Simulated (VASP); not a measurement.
# Zn2GeN2 (P-3m1) in VASP: notebook

The runs below take Zn2GeN2 through relaxation of cell and atoms, single point, with PBE.

All numbers are computed with VASP 6.6.1; they aren't measurements. Logs are shortened: lines on timing, memory, paths and dates and some standing lists are left out, and cuts for length are marked.

### 1 The cell of the first run

Symmetry: P-3m1, No. 164, trigonal system. The conventional cell has a = 3.349 Å, b = 3.349 Å, c = 5.766 Å, α = 90.00°, β = 90.00°, γ = 120.00°. Within 2.7 Å of Zn (site symmetry 3m) lie 4 N at 2.01 to 2.02 Å and 3 Zn at 2.43 Å. Ge (site symmetry -3m) has 6 N at 2.51 Å and 6 Zn at 2.89 Å and 6 Ge at 3.35 Å within 3.4 Å. N (site symmetry 3m) has 4 Zn at 2.01 to 2.02 Å and 3 Ge at 2.51 Å within 2.7 Å.

The cell was generated, and may not be a known phase.

### 2 Relaxation of cell and atoms, PBE

File INCAR:

```
SYSTEM = Zn2GeN2
PREC     = Accurate       ! precision mode
ENCUT    = 600            ! plane-wave cutoff, eV
EDIFF    = 1E-7           ! SCF threshold, eV
ISMEAR   = 0              ! smearing method
SIGMA    = 0.1            ! smearing width, eV
LREAL    = .False.        ! projectors in reciprocal space
LASPH    = .True.         ! aspherical terms in the spheres
NELM     = 120            ! most SCF steps
ALGO     = Normal         ! electronic algorithm
ISIF     = 3              ! what is computed and relaxed
LWAVE    = .False.        ! write WAVECAR
LCHARG   = .False.        ! write CHGCAR
GGA      = PE             ! functional
IBRION   = 2              ! ionic algorithm
NSW      = 90             ! ionic steps
EDIFFG   = -0.04          ! ionic threshold
GGA_COMPAT= .False.      
NELMIN   = 4
```

File KPOINTS:

```
Automatic mesh
0
Gamma
  6 6 4
  0 0 0
```

File POSCAR:

```
Zn2GeN2
1.0
    3.3487203300      0.0000000000      0.0000000000
   -1.6743601600      2.9000768700      0.0000000000
    0.0000000000      0.0000000000      5.7657800300
Zn Ge N
2 1 2
Direct
    0.6666666700      0.3333333300      0.3721472000
    0.3333333300      0.6666666700      0.6278528000
    0.0000000000      0.0000000000      0.0000000000
    0.6666666700      0.3333333300      0.7229551100
    0.3333333300      0.6666666700      0.2770448900
```

Potentials or basis: VASP PAW PBE potentials, release 64 (Zn, Ge_d, N).

Launch:

```
> cat potpaw_PBE.64/Zn/POTCAR potpaw_PBE.64/Ge_d/POTCAR potpaw_PBE.64/N/POTCAR > POTCAR
> mpirun -np 1 vasp_std > vasp.out
```

OUTCAR:

```text
SYSTEM = Zn2GeN2
   PREC = Accurate
   ENCUT = 600
   EDIFF = 1E-7
   ISMEAR = 0
   LREAL = .False.
   LASPH = .True.
   NELM = 120
   ISIF = 3
   GGA = PE
   IBRION = 2
   NSW = 90
   EDIFFG = -0.04
   NELMIN = 4

 ion  position               nearest neighbor table
   1  0.667  0.333  0.372-   5 2.01   5 2.01   5 2.01   4 2.02   2 2.43   2 2.43   2 2.43   3 2.89
                             3 2.89   3 2.89
   2  0.333  0.667  0.628-   4 2.01   4 2.01   4 2.01   5 2.02   1 2.43   1 2.43   1 2.43   3 2.89
                             3 2.89   3 2.89
   3  0.000  0.000  0.000-   1 2.89   2 2.89   2 2.89   1 2.89   1 2.89   2 2.89
   4  0.667  0.333  0.723-   2 2.01   2 2.01   2 2.01   1 2.02
   5  0.333  0.667  0.277-   1 2.01   1 2.01   1 2.01   2 2.02

  LATTYP: Found a hexagonal cell.
 ALAT       =     3.3487203300
 C/A-ratio  =     1.7217860740

  Lattice vectors:

 A1 = (   3.3487203300,   0.0000000000,   0.0000000000)
 A2 = (  -1.6743601600,   2.9000768700,   0.0000000000)
 A3 = (   0.0000000000,   0.0000000000,   5.7657800300)

Analysis of symmetry for initial positions (statically):
=====================================================================
 Subroutine PRICEL returns:
 Original cell was already a primitive cell.

 Routine SETGRP: Setting up the symmetry group for a
 hexagonal supercell.

 Subroutine GETGRP returns: Found 12 space group operations
 (whereof 12 operations were pure point group operations)
 out of a pool of 24 trial point group operations.

The static configuration has the point symmetry D_3d.

Analysis of symmetry for dynamics (positions and initial velocities):
=====================================================================
 Subroutine PRICEL returns:
 Original cell was already a primitive cell.

 Routine SETGRP: Setting up the symmetry group for a
 hexagonal supercell.

 Subroutine GETGRP returns: Found 12 space group operations
 (whereof 12 operations were pure point group operations)
 out of a pool of 24 trial point group operations.

The dynamic configuration has the point symmetry D_3d.

 Subroutine INISYM returns: Found 12 space group operations
 (whereof 12 operations are pure point group operations),
 and found     1 'primitive' translations

----------------------------------------------------------------------------------------

                                     Primitive cell

  volume of cell :      55.9946

  direct lattice vectors                    reciprocal lattice vectors
     3.348720330  0.000000000  0.000000000     0.298621533  0.172409223  0.000000000
    -1.674360160  2.900076870  0.000000000     0.000000000  0.344818446  0.000000000
     0.000000000  0.000000000  5.765780030     0.000000000  0.000000000  0.173437071

  length of vectors
     3.348720330  3.348720322  5.765780030     0.344818445  0.344818446  0.173437071

  position of ions in fractional coordinates (direct lattice)
     0.666666670  0.333333330  0.372147200
     0.333333330  0.666666670  0.627852800
     0.000000000  0.000000000  0.000000000
     0.666666670  0.333333330  0.722955110
     0.333333330  0.666666670  0.277044890

  ion indices of the primitive-cell ions
   primitive index   ion index
                 1           1
                 2           2
                 3           3
                 4           4
                 5           5

----------------------------------------------------------------------------------------

 KPOINTS: Automatic mesh

Automatic generation of k-mesh.
 Grid dimensions read from file:
 generate k-points for:    6    6    4

 Generating k-lattice:

  Cartesian coordinates                     Fractional coordinates (reciprocal lattice)
     0.049770256  0.028734870  0.000000000     0.166666667  0.000000000  0.000000000
     0.000000000  0.057469741  0.000000000     0.000000000  0.166666667  0.000000000
     0.000000000  0.000000000  0.043359268     0.000000000  0.000000000  0.250000000

  Length of vectors
     0.057469741  0.057469741  0.043359268

  Shift w.r.t. Gamma in fractional coordinates (k-lattice)
     0.000000000  0.000000000  0.000000000

 Subroutine IBZKPT returns following result:
 ===========================================

 Found     24 irreducible k-points:

 Following reciprocal coordinates:
            Coordinates               Weight
  0.000000  0.000000  0.000000      1.000000
  0.166667  0.000000  0.000000      6.000000
  0.333333  0.000000  0.000000      6.000000
  0.500000  0.000000  0.000000      3.000000
  0.166667  0.166667  0.000000      6.000000
  0.333333  0.166667  0.000000     12.000000
[... 16 lines left out ...]
  0.333333  0.166667  0.500000     12.000000
  0.333333  0.333333  0.500000      2.000000
   k-points           NKPTS =     24   k-points in BZ     NKDIM =     24   number of bands    NBANDS=     28
   number of dos      NEDOS =    301   number of ions     NIONS =      5
   total plane-waves  NPLWV =  37632
   dimension x,y,z NGX =    28 NGY =   28 NGZ =   48
   dimension x,y,z NGXF=    56 NGYF=   56 NGZF=   96
   ions per type =               2   1   2
   NGX,Y,Z   is equivalent  to a cutoff of  13.90, 13.90, 13.84 a.u.
   NGXF,Y,Z  is equivalent  to a cutoff of  27.80, 27.80, 27.68 a.u.
 SYSTEM =  Zn2GeN2
   PREC   = accura    normal or accurate (medium, high low for compatibility)
   ISTART =      0    job   : 0-new  1-cont  2-samecut
   ICHARG =      2    charge: 1-file 2-atom 10-const
   ISPIN  =      1    spin polarized calculation?
   LNONCOLLINEAR =      F non collinear calculations
   LSORBIT =      F    spin-orbit coupling
   LASPH  =      T    aspherical Exc in radial PAW
   ENCUT  =  600.0 eV  44.10 Ry    6.64 a.u.   6.69  6.69 11.52*2*pi/ulx,y,z
   NELM   =    120;   NELMIN=  4; NELMDL= -5     # of ELM steps
   EDIFF  = 0.1E-06   stopping-criterion for ELM
   LREAL  =      F    real-space projection
   EDIFFG = -.4E-01   stopping-criterion for IOM
   NSW    =     90    number of steps for IOM
   IBRION =      2    ionic relax: 0-MD 1-quasi-New 2-CG
   NFREE  =      1    steps in history (QN), initial steepest desc. (CG)
   ISIF   =      3    stress and relaxation
   ISYM   =      2    0-nonsym 1-usesym 2-fastsym
   POTIM  = 0.5000    time-step for ionic-motion
   TEBEG  =    0.0;   TEEND  =   0.0 temperature during run
   PSTRESS=    0.0 pullay stress
   NELECT =      48.0000    total number of electrons
   NUPDOWN=      -1.0000    fix difference up-down
   EMIN   =  10.00;   EMAX   =-10.00  energy-range for DOS
   EFERMI =   0.00;   METHOD = LEGACY
   ISMEAR =     0;   SIGMA  =   0.10  broadening in eV -4-tet -1-fermi 0-gaus
   EFERMI_NEDOS =   21; number of points for ismear=-14 and -15
   IALGO  =     38    algorithm
   IMIX   =      4    mixing-type and parameters
     AMIX     =   0.40;   BMIX     =  1.00
     AMIX_MAG =   1.60;   BMIX_MAG =  1.00
  volume/ion in A,a.u.               =      11.20        75.57
  Fermi-wavevector in a.u.,A,eV,Ry     =   1.555153  2.938813 32.905697  2.418500
  Thomas-Fermi vector in A             =   2.659135
   LORBIT       =      0    0 simple, 1 ext, 2 COOP (PROOUT), +10 PAW based schemes
   GGA     = PE    functional components
   LHFCALC =     F    Hartree Fock is set to
   AEXX    =    0.0000 exact exchange contribution
   IVDW    =     0    specifies the selected vdW correction
   LEPSILON=     F    determine dielectric tensor
   LRPA    =     F    only Hartree local field effects (RPA)
 conjugate gradient relaxation of ions
 non-spin polarized calculation
 Gauss-broadening in eV      SIGMA  =   0.10
  energy-cutoff  :      600.00
  volume of cell :       55.99
 maximum number of plane-waves:      1907
 NGX is ok and might be reduce to    28
   NGX = 13   NGY = 13   NGZ = 23

--------------------------------------- Ionic step        1  -------------------------------------------

 number of electron      48.0000010 magnetization

 Free energy of the ion-electron system (eV)
  ---------------------------------------------------
  ext. energy  EPLUGINS =         0.00000000
  ---------------------------------------------------
  free energy    TOTEN  =       -20.40906816 eV

  energy without entropy =      -20.40906742  energy(sigma->0) =      -20.40906779

------------------------ aborting loop because EDIFF is reached ----------------------------------------

  FORCE on cell =-STRESS in cart. coord.  units (eV):
  Direction    XX          YY          ZZ          XY          YZ          ZX
  --------------------------------------------------------------------------------------
  -------------------------------------------------------------------------------------
  Total        7.6283897      7.6283897      8.7689003      0.0000000      0.0000000      0.0000000
  in kB      218.2714812    218.2714803    250.9049658      0.0000004      0.0000000      0.0000000
  external PRESSURE =     229.1493091 kB  Pullay stress =       0.0000000 kB
[... 219 lines left out ...]
  energy  without entropy=      -21.1173685498  energy(sigma->0) =      -21.11738138

--------------------------------------- Ionic step        7  -------------------------------------------

 number of electron      48.0000010 magnetization

 E-fermi :   4.5859     XC(G=0): -11.4924

 val. band max:        4.3695173924   @ k =   0.1667   0.0000   0.2500
 cond. band min:       4.7608969496   @ k =   0.0000   0.0000   0.5000
 fundamental gap:      0.3913795571
 Fermi energy:         4.5858572867

 k-point     1 :       0.0000    0.0000    0.0000
  band No.  band energies     occupation
      1     -20.5737      2.00000
      2     -20.5725      2.00000
      3     -20.5725      2.00000
      4     -20.5551      2.00000
      5     -20.5551      2.00000
      6     -11.0911      2.00000
[... 769 lines left out ...]
  energy  without entropy=      -21.1232687467  energy(sigma->0) =      -21.12328881

--------------------------------------- Ionic step        8  -------------------------------------------

 number of electron      48.0000007 magnetization

 Free energy of the ion-electron system (eV)
  ---------------------------------------------------
  ext. energy  EPLUGINS =         0.00000000
  ---------------------------------------------------
  free energy    TOTEN  =       -21.12390458 eV

  energy without entropy =      -21.12386833  energy(sigma->0) =      -21.12388646

 E-fermi :   4.6349     XC(G=0): -11.5158

 val. band max:        4.4161739727   @ k =   0.1667   0.0000   0.2500
 cond. band min:       4.8127474665   @ k =   0.0000   0.0000   0.5000
 fundamental gap:      0.3965734938
 Fermi energy:         4.6348858159

 k-point     1 :       0.0000    0.0000    0.0000
  band No.  band energies     occupation
      1     -20.5281      2.00000
      2     -20.5268      2.00000
      3     -20.5268      2.00000
      4     -20.5093      2.00000
      5     -20.5093      2.00000
      6     -11.0846      2.00000
[... 765 lines left out ...]
  FREE ENERGIE OF THE ION-ELECTRON SYSTEM (eV)
  ---------------------------------------------------
  free  energy   TOTEN  =       -21.1239045787 eV

  energy  without entropy=      -21.1238683327  energy(sigma->0) =      -21.12388646

 reached required accuracy - stopping structural energy minimisation
```

Wall time 7.9 min (1 thread of Intel Xeon 8259CL, shared host); peak memory 0.22 GiB.

What came out:

```
Free energy                           : -21.1239 eV
Relaxed volume                        : 12.66 Å³/atom
Relaxed cell                          : a = 3.475 Å, b = 3.475 Å, c = 6.056 Å, α = 90.00°, β = 90.00°, γ = 120.00°
Space group after relaxing (to 0.1 Å) : P-3m1 (No. 164)
Energy gained by relaxing             : 143.0 meV/atom
Ionic steps                           : 8
Pressure after relaxing               : 0.0 GPa
Largest force after relaxing          : 0.032 eV/Å
Band gap on the k mesh                : 0.40 eV (least direct gap 0.65 eV)
```

Forces in eV/Å, atoms in the order of the input:
```
Zn   0.000  0.000 -0.010
Zn   0.000  0.000  0.010
Ge   0.000  0.000  0.000
N    0.000  0.000 -0.032
N    0.000  0.000  0.032
```

Stress tensor (GPa, compression positive):
```
-0.12  0.00  0.00
 0.00 -0.12  0.00
 0.00  0.00  0.18
```

The path:
| step | energy change (eV) | largest force (eV/Å) | pressure (GPa) | volume (Å³) |
| --- | --- | --- | --- | --- |
| 1 | 0.0000 | 1.9047 | 22.91 | 55.99 |
| 2 | -0.4450 | 0.3701 | -10.48 | 70.00 |
| 3 | -0.6548 | 0.6404 | -1.54 | 64.12 |
| 4 | -0.6548 | 0.6532 | -1.20 | 63.95 |
| 5 | -0.6902 | 0.4226 | -0.11 | 63.31 |
| 6 | -0.7083 | 0.1033 | 1.78 | 62.42 |
| 7 | -0.7142 | 0.0468 | -0.56 | 63.60 |
| 8 | -0.7148 | 0.0322 | -0.02 | 63.32 |

Final structure:
```yaml
crystal:
  lattice:
    - [3.47454, 0.00000, 0.00000]
    - [-1.73727, 3.00904, 0.00000]
    - [0.00000, 0.00000, 6.05646]
  atoms:
    - { symbol: Zn, position: [0.66667, 0.33333, 0.34773] }
    - { symbol: Zn, position: [0.33333, 0.66667, 0.65227] }
    - { symbol: Ge, position: [0.00000, 0.00000, 0.00000] }
    - { symbol: N, position: [0.66667, 0.33333, 0.73187] }
    - { symbol: N, position: [0.33333, 0.66667, 0.26813] }
```

A k mesh can miss the band edges.

### 3 Single point, PBE

This run uses another cell than the first one, of 12.63 Å³/atom.

File INCAR:

```
PREC = Accurate ; ENCUT = 600
EDIFF = 1E-6 ; ISMEAR = 0
SIGMA = 0.02 ; LREAL = F
LASPH = T ; NELM = 120
ALGO = Normal ; ISIF = 2
LWAVE = F ; LCHARG = T
GGA = PE ; LELF = T
LVHAR = T ; NBANDS = 32
GGA_COMPAT = F
```

File KPOINTS:

```
regular mesh
0
Gamma
  12 12 6
```

File POSCAR:

```
Zn2GeN2
1.0
    3.4630353420      0.0000000000      0.0000000000
   -1.7315176710      2.9990765804      0.0000000000
    0.0000000000      0.0000000000      6.0806832493
Zn Ge N
2 1 2
Direct
    0.6666666667      0.3333333333      0.3471975796
    0.3333333333      0.6666666667      0.6528024204
    0.0000000000      0.0000000000      0.0000000000
    0.6666666667      0.3333333333      0.7312918958
    0.3333333333      0.6666666667      0.2687081042
```

Potentials or basis: VASP PAW PBE potentials, release 64 (Zn, Ge_d, N).

Launch:

```
> cat potpaw_PBE.64/Zn/POTCAR potpaw_PBE.64/Ge_d/POTCAR potpaw_PBE.64/N/POTCAR > POTCAR
> mpirun -np 1 vasp_std > vasp.out
```

Wall time 6 min (1 thread of Intel Xeon 8259CL, shared host); peak memory 0.36 GiB.

It converged, with:

```
Free energy            : -21.1319 eV
Pressure               : 0.3 GPa
Largest force          : 0.023 eV/Å
Band gap on the k mesh : 0.09 eV (least direct gap 0.26 eV)
```

Forces in eV/Å, atoms in the order of the input:
```
Zn   0.000  0.000  0.005
Zn   0.000  0.000 -0.005
Ge   0.000  0.000  0.000
N    0.000  0.000  0.023
N    0.000  0.000 -0.023
```

Stress tensor (GPa, compression positive):
```
0.38 0.00 0.00
0.00 0.38 0.00
0.00 0.00 0.11
```

Levels at points of the mesh, in eV from the valence-band top:
```
           k point  band 20  band 21  band 22  band 23  band 24  band 25  band 26  band 27  band 28  band 29
(0.00, 0.00, 0.00)    -1.82    -1.34    -1.34    -0.96    -0.96     0.69     3.57     3.84     3.84     7.26
(0.50, 0.00, 0.00)    -4.26    -4.25    -3.49    -1.96    -1.05     0.60     3.09     3.16     3.46     5.50
(0.00, 0.00, 0.50)    -1.33    -1.33    -0.92    -0.92    -0.53     0.09     3.57     3.57     3.92     4.87
(0.50, 0.00, 0.50)    -3.33    -2.96    -2.75    -2.65    -2.59     0.46     2.71     3.75     4.26     5.14
```

A k mesh can miss the band edges.
